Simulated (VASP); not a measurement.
MgF: relaxation of cell and atoms with PBE

MgF:

```
Mg F
1.0
     1.82517   -4.80877    0.00000
     1.82517    4.80877    0.00000
     0.00000    0.00000    3.63483
Mg F
2 2
Direct
  0.35440 0.64560 0.75000
  0.64560 0.35440 0.25000
  0.07760 0.92240 0.75000
  0.92240 0.07760 0.25000
```

```json
{"Program": "VASP 6.6.1", "Task": "relaxation of cell and atoms", "Functional": "PBE", "Potentials or basis": "VASP PAW PBE potentials, release 64 (Mg, F)", "Cutoff": "600 eV", "k mesh": "6 × 6 × 6", "Occupations": "gaussian, width 0.1 eV", "Spin": "no spin polarisation", "Dipole correction": "no", "Further INCAR settings": "ALGO = Normal; EDIFF = 1e-06; IBRION = 2; EDIFFG = -0.04; NSW = 90; ISIF = 3"}
```

| Quantity | Value |
| --- | --- |
| Relaxed volume | 13.27 Å³/atom |
| Relaxed cell | a = 6.583 Å, b = 6.583 Å, c = 2.902 Å, α = 90.00°, β = 90.00°, γ = 155.04° |
| Space group after relaxing (to 0.1 Å) | Cmcm (No. 63) |
| Energy gained by relaxing | 560.3 meV/atom |
| Ionic steps | 22 |
| Pressure after relaxing | -0.2 GPa |
| Largest force after relaxing | 0.031 eV/Å |
| Band gap on the k mesh | zero (bands 9 and 10 overlap by 3.06 eV) |

Forces in eV/Å, atoms in the order of the input:
```
Mg   0.000  0.031  0.000
Mg   0.000 -0.031  0.000
F    0.000 -0.027  0.000
F    0.000  0.027  0.000
```

Stress tensor (GPa, compression positive):
```
-0.23  0.00  0.00
 0.00 -0.11  0.00
 0.00  0.00 -0.29
```

Step by step:
| step | energy change (eV) | largest force (eV/Å) | pressure (GPa) | volume (Å³) |
| --- | --- | --- | --- | --- |
| 1 | 0.0000 | 1.3161 | -4.91 | 63.80 |
| 2 | -0.5786 | 0.4435 | -2.68 | 59.26 |
| 3 | -0.8460 | 0.1837 | 0.91 | 55.43 |
| 4 | -0.3619 | 1.2216 | 16.07 | 47.64 |
| 5 | -0.8761 | 0.3791 | 2.70 | 54.07 |
| 6 | -1.1165 | 0.5047 | 1.39 | 54.95 |
| 7 | -1.3452 | 0.5427 | 1.29 | 56.26 |
| 8 | -1.3907 | 0.5481 | 0.84 | 56.06 |
| 9 | -1.5745 | 0.4504 | -0.21 | 56.81 |
| 10 | -1.7484 | 0.6837 | -1.97 | 57.78 |
| 11 | -1.8931 | 0.7375 | -1.77 | 56.95 |
| 12 | -2.0612 | 0.7388 | -0.07 | 54.31 |
| 13 | -2.1255 | 0.5870 | -0.48 | 53.83 |
| 14 | -2.1146 | 0.9271 | -0.51 | 52.37 |
| 15 | -2.1754 | 0.3651 | -0.70 | 53.25 |
| 16 | -2.1771 | 0.4740 | -0.65 | 53.08 |
| 17 | -2.2285 | 0.2944 | 0.28 | 52.26 |
| 18 | -2.2306 | 0.2594 | 0.60 | 52.05 |
| 19 | -2.2390 | 0.0985 | 0.37 | 52.50 |
| 20 | -2.2404 | 0.0902 | 0.22 | 52.82 |
| 21 | -2.2405 | 0.0817 | 0.24 | 52.79 |
| 22 | -2.2412 | 0.0309 | -0.21 | 53.07 |

Final structure:
```cif
data_structure
_symmetry_space_group_name_H-M 'P 1'
_symmetry_Int_Tables_number 1
_cell_length_a 6.5833
_cell_length_b 6.5833
_cell_length_c 2.9017
_cell_angle_alpha 90.000
_cell_angle_beta 90.000
_cell_angle_gamma 155.042
_cell_volume 53.07
loop_
_atom_site_label
_atom_site_type_symbol
_atom_site_fract_x
_atom_site_fract_y
_atom_site_fract_z
_atom_site_occupancy
Mg1 Mg 0.34430 0.65571 0.75000 1
Mg2 Mg 0.65571 0.34430 0.25000 1
F1 F 0.08796 0.91204 0.75000 1
F2 F 0.91204 0.08796 0.25000 1
```

Levels at points of the mesh, in eV from the Fermi level:
| k point | band 7 | band 8 | band 9 | band 10 | band 11 | band 12 |
| --- | --- | --- | --- | --- | --- | --- |
| (0.00, 0.00, 0.00) | -6.77 | -6.72 | -4.38 | 1.43 | 1.81 | 7.47 |
| (0.50, 0.00, 0.00) | -6.63 | -6.60 | -0.51 | -0.37 | 4.97 | 4.98 |
| (0.50, 0.50, 0.00) | -6.78 | -6.71 | -3.54 | -0.34 | 4.09 | 5.98 |
| (0.00, 0.00, 0.50) | -6.69 | -6.69 | -0.51 | -0.51 | 5.14 | 5.14 |
| (0.50, 0.00, 0.50) | -6.68 | -6.68 | 2.40 | 2.40 | 3.90 | 3.90 |
| (0.50, 0.50, 0.50) | -6.69 | -6.69 | -0.66 | -0.66 | 4.65 | 4.65 |

Run time: 10 min on 1 thread of Intel(R) Xeon(R) Platinum 8488C (Sapphire Rapids) (shared host), peak memory 0.26 GiB.

Caveat: the volume moved by over 15 % at a fixed basis, so the end points are rough.
